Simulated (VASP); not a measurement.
# Ti (P6/mmm) in VASP: a series of runs

Runs on Ti. Level: PBEsol. Tasks: single point.

All numbers are computed with VASP 6.6.1; they aren't measurements. Logs are shortened: lines on timing, memory, paths and dates and some standing lists are left out, and cuts for length are marked.

### 1 The cell of the first run

The structure is hexagonal, space group P6/mmm (No. 191). The conventional cell has a = 4.488 Å, b = 4.488 Å, c = 3.134 Å, α = 90.00°, β = 90.00°, γ = 120.00°. Ti (site symmetry 6/mmm) has 14 Ti at 3.03 to 3.13 Å within 4.0 Å. Ti (site symmetry -6m2) has 11 Ti at 2.59 to 3.13 Å within 3.4 Å.

This isn't the form of Ti at room conditions, which is hcp.

### 2 Single point, PBEsol

The input, INCAR:

```
PREC     = Accurate       # precision mode
ENCUT    = 550            # plane-wave cutoff, eV
EDIFF    = 1E-6           # SCF threshold, eV
ISMEAR   = 0              # smearing method
SIGMA    = 0.15           # smearing width, eV
LREAL    = F              # projectors in reciprocal space
LASPH    = T              # aspherical terms in the spheres
NELM     = 300            # most SCF steps
ALGO     = All            # electronic algorithm
ISIF     = 2              # what is computed and relaxed
LWAVE    = F              # write WAVECAR
LCHARG   = F              # write CHGCAR
GGA      = PS             # functional
NBANDS   = 25             # bands
GGA_COMPAT= F            
ISEARCH  = 1            
KPAR     = 4
```

The input, KPOINTS:

```
Automatic mesh
0
Gamma
  12 12 14
```

The input, POSCAR:

```
Ti
1.0
    4.4878000000      0.0000000000      0.0000000000
   -2.2439000000      3.8865488071      0.0000000000
    0.0000000000      0.0000000000      3.1341000000
Ti
3
Direct
    0.0000000000      0.0000000000      0.0000000000
    0.3333333333      0.6666666667      0.5000000000
    0.6666666667      0.3333333333      0.5000000000
```

Potentials or basis: VASP PAW PBE potentials, release 64 (Ti_sv).

Run with:

```bash
$ cat potpaw_PBE.64/Ti_sv/POTCAR > POTCAR
$ mpirun -np 4 vasp_std > vasp.out
```

OUTCAR:

```text
PREC = Accurate
   ENCUT = 550
   EDIFF = 1E-6
   ISMEAR = 0
   LREAL = F
   LASPH = T
   NELM = 300
   ISIF = 2
   GGA = PS

 ion  position               nearest neighbor table
   1  0.000  0.000  0.000-
   2  0.333  0.667  0.500-   3 2.59   3 2.59   3 2.59
   3  0.667  0.333  0.500-   2 2.59   2 2.59   2 2.59

  LATTYP: Found a hexagonal cell.
 ALAT       =     4.4878000000
 C/A-ratio  =     0.6983599982

  Lattice vectors:

 A1 = (   4.4878000000,   0.0000000000,   0.0000000000)
 A2 = (  -2.2439000000,   3.8865488071,   0.0000000000)
 A3 = (   0.0000000000,   0.0000000000,   3.1341000000)

Analysis of symmetry for initial positions (statically):
=====================================================================
 Subroutine PRICEL returns:
 Original cell was already a primitive cell.

 Routine SETGRP: Setting up the symmetry group for a
 hexagonal supercell.

 Subroutine GETGRP returns: Found 24 space group operations
 (whereof 24 operations were pure point group operations)
 out of a pool of 24 trial point group operations.

The static configuration has the point symmetry D_6h.

Analysis of symmetry for dynamics (positions and initial velocities):
=====================================================================
 Subroutine PRICEL returns:
 Original cell was already a primitive cell.

 Routine SETGRP: Setting up the symmetry group for a
 hexagonal supercell.

 Subroutine GETGRP returns: Found 24 space group operations
 (whereof 24 operations were pure point group operations)
 out of a pool of 24 trial point group operations.

The dynamic configuration has the point symmetry D_6h.

 Subroutine INISYM returns: Found 24 space group operations
 (whereof 24 operations are pure point group operations),
 and found     1 'primitive' translations

----------------------------------------------------------------------------------------

                                     Primitive cell

  volume of cell :      54.6651

  direct lattice vectors                    reciprocal lattice vectors
     4.487800000  0.000000000  0.000000000     0.222826329  0.128648841  0.000000000
    -2.243900000  3.886548807  0.000000000     0.000000000  0.257297682  0.000000000
     0.000000000  0.000000000  3.134100000     0.000000000  0.000000000  0.319070866

  length of vectors
     4.487800000  4.487800000  3.134100000     0.257297682  0.257297682  0.319070866

  position of ions in fractional coordinates (direct lattice)
     0.000000000  0.000000000  0.000000000
     0.333333333  0.666666667  0.500000000
     0.666666667  0.333333333  0.500000000

  ion indices of the primitive-cell ions
   primitive index   ion index
                 1           1
                 2           2
                 3           3

----------------------------------------------------------------------------------------

 KPOINTS: Automatic mesh

Automatic generation of k-mesh.
 Grid dimensions read from file:
 generate k-points for:   12   12   14

 Generating k-lattice:

  Cartesian coordinates                     Fractional coordinates (reciprocal lattice)
     0.018568861  0.010720737  0.000000000     0.083333333 -0.000000000  0.000000000
     0.000000000  0.021441474  0.000000000     0.000000000  0.083333333  0.000000000
     0.000000000  0.000000000  0.022790776     0.000000000  0.000000000  0.071428571

  Length of vectors
     0.021441474  0.021441474  0.022790776

  Shift w.r.t. Gamma in fractional coordinates (k-lattice)
     0.000000000  0.000000000  0.000000000

 Subroutine IBZKPT returns following result:
 ===========================================

 Found    152 irreducible k-points:

 Following reciprocal coordinates:
            Coordinates               Weight
  0.000000  0.000000  0.000000      1.000000
  0.083333 -0.000000  0.000000      6.000000
  0.166667 -0.000000  0.000000      6.000000
  0.250000 -0.000000  0.000000      6.000000
  0.333333  0.000000  0.000000      6.000000
  0.416667 -0.000000  0.000000      6.000000
[... 16 lines left out ...]
  0.250000 -0.000000  0.071429     12.000000
  0.333333  0.000000  0.071429     12.000000
 [... further k-points ...]
   k-points           NKPTS =    152   k-points in BZ     NKDIM =    152   number of bands    NBANDS=     25
   number of dos      NEDOS =    301   number of ions     NIONS =      3
   total plane-waves  NPLWV =  31104
   dimension x,y,z NGX =    36 NGY =   36 NGZ =   24
   dimension x,y,z NGXF=    72 NGYF=   72 NGZF=   48
   ions per type =               3
   NGX,Y,Z   is equivalent  to a cutoff of  13.34, 13.34, 12.73 a.u.
   NGXF,Y,Z  is equivalent  to a cutoff of  26.67, 26.67, 25.46 a.u.
 SYSTEM =  unknown system
   PREC   = accura    normal or accurate (medium, high low for compatibility)
   ISTART =      0    job   : 0-new  1-cont  2-samecut
   ICHARG =      2    charge: 1-file 2-atom 10-const
   ISPIN  =      1    spin polarized calculation?
   LNONCOLLINEAR =      F non collinear calculations
   LSORBIT =      F    spin-orbit coupling
   LASPH  =      T    aspherical Exc in radial PAW
   ENCUT  =  550.0 eV  40.42 Ry    6.36 a.u.   8.58  8.58  5.99*2*pi/ulx,y,z
   NELM   =    300;   NELMIN=  2; NELMDL= -5     # of ELM steps
   EDIFF  = 0.1E-05   stopping-criterion for ELM
   LREAL  =      F    real-space projection
[... 7 lines left out ...]
   TEBEG  =    0.0;   TEEND  =   0.0 temperature during run
   PSTRESS=    0.0 pullay stress
   NELECT =      36.0000    total number of electrons
   NUPDOWN=      -1.0000    fix difference up-down
   EMIN   =  10.00;   EMAX   =-10.00  energy-range for DOS
   EFERMI =   0.00;   METHOD = LEGACY
   ISMEAR =     0;   SIGMA  =   0.15  broadening in eV -4-tet -1-fermi 0-gaus
   EFERMI_NEDOS =   21; number of points for ismear=-14 and -15
   IALGO  =     58    algorithm
   IMIX   =      4    mixing-type and parameters
     AMIX     =   0.40;   BMIX     =  1.00
     AMIX_MAG =   1.60;   BMIX_MAG =  1.00
  volume/ion in A,a.u.               =      18.22       122.97
  Fermi-wavevector in a.u.,A,eV,Ry     =   1.424313  2.691562 27.601706  2.028668
  Thomas-Fermi vector in A             =   2.544818
   LORBIT       =      0    0 simple, 1 ext, 2 COOP (PROOUT), +10 PAW based schemes
   GGA     = PS    functional components
   LHFCALC =     F    Hartree Fock is set to
   AEXX    =    0.0000 exact exchange contribution
   IVDW    =     0    specifies the selected vdW correction
   LEPSILON=     F    determine dielectric tensor
   LRPA    =     F    only Hartree local field effects (RPA)
 non-spin polarized calculation
 Gauss-broadening in eV      SIGMA  =   0.15
  energy-cutoff  :      550.00
  volume of cell :       54.67
 maximum number of plane-waves:      1623
 NGX is ok and might be reduce to    36

 number of electron      36.0000007 magnetization

 Free energy of the ion-electron system (eV)
  ---------------------------------------------------
  ext. energy  EPLUGINS =         0.00000000
  ---------------------------------------------------
  free energy    TOTEN  =       -24.64705300 eV

  energy without entropy =      -24.60586063  energy(sigma->0) =      -24.62645681

 E-fermi :   7.6523     XC(G=0): -11.3889

 val. band max:        7.6511101208   @ k =   0.4167   0.1667   0.5000
 cond. band min:       7.6608134101   @ k =   0.4167   0.1667   0.1429
 fundamental gap:      0.0097032893
 Fermi energy:         7.6522794662

 k-point     1 :       0.0000    0.0000    0.0000
  band No.  band energies     occupation
      1     -49.2206      2.00000
      2     -48.8659      2.00000
      3     -48.6531      2.00000
      4     -25.6180      2.00000
      5     -25.6180      2.00000
      6     -25.4580      2.00000
[... 17 lines left out ...]
     24       8.8583      0.00000
     25       8.9281      0.00000

 k-point     2 :       0.0833   -0.0000    0.0000
  band No.  band energies     occupation
      1     -49.2200      2.00000
      2     -48.8632      2.00000
      3     -48.6565      2.00000
      4     -25.6306      2.00000
      5     -25.6278      2.00000
      6     -25.4471      2.00000
[... 17 lines left out ...]
     24       9.0241      0.00000
     25       9.1148      0.00000

 k-point     3 :       0.1667   -0.0000    0.0000
  band No.  band energies     occupation
      1     -49.2186      2.00000
      2     -48.8551      2.00000
      3     -48.6664      2.00000
      4     -25.6591      2.00000
      5     -25.6417      2.00000
      6     -25.4234      2.00000
[... 17 lines left out ...]
     24       9.2659      0.00000
     25       9.4351      0.00000

 k-point     4 :       0.2500   -0.0000    0.0000
  band No.  band energies     occupation
      1     -49.2167      2.00000
      2     -48.8422      2.00000
      3     -48.6816      2.00000
      4     -25.6904      2.00000
      5     -25.6438      2.00000
      6     -25.3987      2.00000
[... 17 lines left out ...]
     24       9.5222      0.00000
     25       9.7294      0.00000

 k-point     5 :       0.3333    0.0000    0.0000
  band No.  band energies     occupation
      1     -49.2149      2.00000
      2     -48.8258      2.00000
      3     -48.7003      2.00000
      4     -25.7167      2.00000
      5     -25.6316      2.00000
      6     -25.3790      2.00000
[... 17 lines left out ...]
     24       9.6577      0.00000
     25       9.9927      0.00000

 k-point     6 :       0.4167   -0.0000    0.0000
  band No.  band energies     occupation
      1     -49.2136      2.00000
      2     -48.8094      2.00000
      3     -48.7183      2.00000
      4     -25.7340      2.00000
      5     -25.6135      2.00000
      6     -25.3666      2.00000
[... 17 lines left out ...]
     24       9.2227      0.00000
     25      10.3631      0.00000
[... 393 lines left out ...]
 k-point    21 :       0.0833   -0.0000    0.0714
  band No.  band energies     occupation
      1     -49.2189      2.00000
      2     -48.8627      2.00000
      3     -48.6557      2.00000
      4     -25.6279      2.00000
      5     -25.6254      2.00000
      6     -25.4465      2.00000
[... 17 lines left out ...]
     24       8.9627      0.00000
     25       9.3060      0.00000

 k-point    22 :       0.1667   -0.0000    0.0714
  band No.  band energies     occupation
      1     -49.2175      2.00000
      2     -48.8546      2.00000
      3     -48.6656      2.00000
      4     -25.6555      2.00000
      5     -25.6394      2.00000
      6     -25.4240      2.00000
[... 17 lines left out ...]
     24       9.1859      0.00000
     25       9.5491      0.00000

 k-point    23 :       0.2500   -0.0000    0.0714
  band No.  band energies     occupation
      1     -49.2157      2.00000
      2     -48.8416      2.00000
      3     -48.6809      2.00000
      4     -25.6860      2.00000
      5     -25.6420      2.00000
      6     -25.4005      2.00000
[... 17 lines left out ...]
     24       9.4664      0.00000
     25       9.8658      0.00000

 k-point    24 :       0.3333    0.0000    0.0714
  band No.  band energies     occupation
      1     -49.2140      2.00000
      2     -48.8251      2.00000
      3     -48.6996      2.00000
      4     -25.7117      2.00000
      5     -25.6311      2.00000
      6     -25.3817      2.00000
[... 17 lines left out ...]
     24       9.7122      0.00000
     25       9.8240      0.00000

 [... further k-points ...]

------------------------ aborting loop because EDIFF is reached ----------------------------------------

  FORCE on cell =-STRESS in cart. coord.  units (eV):
  Direction    XX          YY          ZZ          XY          YZ          ZX
  --------------------------------------------------------------------------------------
  -------------------------------------------------------------------------------------
  Total       -1.4843886     -1.4843886     -6.9808713      0.0000000      0.0000000      0.0000000
  in kB      -43.5058565    -43.5058565   -204.6019388      0.0000000      0.0000000      0.0000000
  external PRESSURE =     -97.2045506 kB  Pullay stress =       0.0000000 kB

 VOLUME and BASIS-vectors are now :
 -----------------------------------------------------------------------------
  energy-cutoff  :      550.00
  volume of cell :       54.67
      direct lattice vectors                 reciprocal lattice vectors
     4.487800000  0.000000000  0.000000000     0.222826329  0.128648841  0.000000000
    -2.243900000  3.886548807  0.000000000     0.000000000  0.257297682  0.000000000
     0.000000000  0.000000000  3.134100000     0.000000000  0.000000000  0.319070866

 POSITION                                       TOTAL-FORCE (eV/Angst)
 -----------------------------------------------------------------------------------
      0.00000      0.00000      0.00000         0.000000      0.000000      0.000000
     -0.00000      2.59103      1.56705        -0.000000      0.000000     -0.000000
      2.24390      1.29552      1.56705        -0.000000     -0.000000      0.000000
 -----------------------------------------------------------------------------------
    total drift:                                0.000000      0.000000     -0.000000

  FREE ENERGIE OF THE ION-ELECTRON SYSTEM (eV)
  ---------------------------------------------------
  free  energy   TOTEN  =       -24.6470529965 eV

  energy  without entropy=      -24.6058600603  energy(sigma->0) =      -24.62645653
```

It took 92 s on 4 MPI ranks of AMD EPYC 7R13 (Zen 3), shared host; peak memory 0.46 GiB.

What came out:

* Free energy: -24.6471 eV
* Pressure: -9.7 GPa
* Band gap on the k mesh: zero (bands 18 and 19 overlap by 0.56 eV)

Stress tensor (GPa, compression positive):
```
 -4.35   0.00   0.00
  0.00  -4.35   0.00
  0.00   0.00 -20.46
```

Caveat: the stress differs along the axes, from -20 to -4 GPa; the PAW data sets were made with another functional, which shifts forces and pressure a little.

### 3 Single point, PBEsol

This run uses another cell than the first one, of 14.14 Å³/atom.

The input, INCAR:

```
SYSTEM = Ti
PREC     = Accurate       ! precision mode
ENCUT    = 550            ! plane-wave cutoff, eV
EDIFF    = 1E-6           ! SCF threshold, eV
ISMEAR   = 0              ! smearing method
SIGMA    = 0.15           ! smearing width, eV
LREAL    = .False.        ! projectors in reciprocal space
LASPH    = .True.         ! aspherical terms in the spheres
NELM     = 300            ! most SCF steps
ALGO     = All            ! electronic algorithm
ISIF     = 2              ! what is computed and relaxed
LWAVE    = .False.        ! write WAVECAR
LCHARG   = .True.         ! write CHGCAR
GGA      = PS             ! functional
LVHAR    = .True.       
NBANDS   = 25             ! bands
GGA_COMPAT= .False.      
ISEARCH  = 1            
KPAR     = 4
```

The input, KPOINTS:

```
regular mesh
0
Gamma
  12 12 14
  0 0 0
```

The input, POSCAR:

```
Ti
1.0
    4.4607000000      0.0000000000      0.0000000000
   -2.2303500000      3.8630795187      0.0000000000
    0.0000000000      0.0000000000      2.4625000000
Ti
3
Direct
    0.0000000000      0.0000000000      0.0000000000
    0.3333333333      0.6666666667      0.5000000000
    0.6666666667      0.3333333333      0.5000000000
```

Potentials or basis: VASP PAW PBE potentials, release 64 (Ti_sv).

Run with:

```bash
$ cat potpaw_PBE.64/Ti_sv/POTCAR > POTCAR
$ mpirun -np 4 vasp_std > vasp.out
```

OUTCAR:

```text
SYSTEM = Ti
   PREC = Accurate
   ENCUT = 550
   EDIFF = 1E-6
   ISMEAR = 0
   LREAL = .False.
   LASPH = .True.
   NELM = 300
   ISIF = 2
   GGA = PS

 ion  position               nearest neighbor table
   1  0.000  0.000  0.000-   2 2.85   3 2.85   2 2.85   3 2.85   3 2.85   3 2.85   2 2.85   2 2.85
                             3 2.85   3 2.85   2 2.85   2 2.85
   2  0.333  0.667  0.500-   3 2.58   3 2.58   3 2.58   1 2.85   1 2.85   1 2.85   1 2.85   1 2.85
                             1 2.85
   3  0.667  0.333  0.500-   2 2.58   2 2.58   2 2.58   1 2.85   1 2.85   1 2.85   1 2.85   1 2.85
                             1 2.85

  LATTYP: Found a hexagonal cell.
 ALAT       =     4.4607000000
 C/A-ratio  =     0.5520434013

  Lattice vectors:

 A1 = (   4.4607000000,   0.0000000000,   0.0000000000)
 A2 = (  -2.2303500000,   3.8630795187,   0.0000000000)
 A3 = (   0.0000000000,   0.0000000000,   2.4625000000)

Analysis of symmetry for initial positions (statically):
=====================================================================
 Subroutine PRICEL returns:
 Original cell was already a primitive cell.

 Routine SETGRP: Setting up the symmetry group for a
 hexagonal supercell.

[... 169 lines left out ...]
 E-fermi :  10.3142     XC(G=0): -12.6462

 val. band max:       10.3087977714   @ k =   0.2500   0.1667   0.3571
 cond. band min:      10.3132633136   @ k =   0.4167   0.1667   0.2143
 fundamental gap:      0.0044655422
 Fermi energy:        10.3142047674

 k-point     1 :       0.0000    0.0000    0.0000
  band No.  band energies     occupation
      1     -45.8327      2.00000
      2     -45.6068      2.00000
      3     -45.4697      2.00000
      4     -22.3338      2.00000
      5     -22.3338      2.00000
      6     -22.2708      2.00000
[... 661 lines left out ...]
     24      13.1296      0.00000
     25      14.4986      0.00000

 [... further k-points ...]

------------------------ aborting loop because EDIFF is reached ----------------------------------------

  FORCE on cell =-STRESS in cart. coord.  units (eV):
  Direction    XX          YY          ZZ          XY          YZ          ZX
  --------------------------------------------------------------------------------------
  -------------------------------------------------------------------------------------
  Total        5.0138973      5.0138973      8.8201052      0.0000000     -0.0000000     -0.0000000
  in kB      189.3098057    189.3098057    333.0208643      0.0000000     -0.0000000     -0.0000000
  external PRESSURE =     237.2134919 kB  Pullay stress =       0.0000000 kB

 VOLUME and BASIS-vectors are now :
 -----------------------------------------------------------------------------
  energy-cutoff  :      550.00
  volume of cell :       42.43
      direct lattice vectors                 reciprocal lattice vectors
     4.460700000  0.000000000  0.000000000     0.224180061  0.129430419  0.000000000
    -2.230350000  3.863079519  0.000000000     0.000000000  0.258860838  0.000000000
     0.000000000  0.000000000  2.462500000     0.000000000  0.000000000  0.406091371

 POSITION                                       TOTAL-FORCE (eV/Angst)
 -----------------------------------------------------------------------------------
      0.00000      0.00000      0.00000         0.000000      0.000000     -0.000000
     -0.00000      2.57539      1.23125         0.000000      0.000000      0.000000
      2.23035      1.28769      1.23125        -0.000000      0.000000     -0.000000
 -----------------------------------------------------------------------------------
    total drift:                                0.000000      0.000000     -0.000000

  FREE ENERGIE OF THE ION-ELECTRON SYSTEM (eV)
  ---------------------------------------------------
  free  energy   TOTEN  =       -24.3531725090 eV

  energy  without entropy=      -24.2902139988  energy(sigma->0) =      -24.32169325
```

Wall time 2.1 min (4 MPI ranks of AMD EPYC 7R43 (Zen 3), shared host); peak memory 0.37 GiB.

What came out:

```
Free energy            : -24.3532 eV
Pressure               : 23.7 GPa
Band gap on the k mesh : zero (bands 18 and 19 overlap by 0.74 eV)
```

Caveat: the stress differs along the axes, from 19 to 33 GPa; the PAW data sets were made with another functional, which shifts forces and pressure a little.
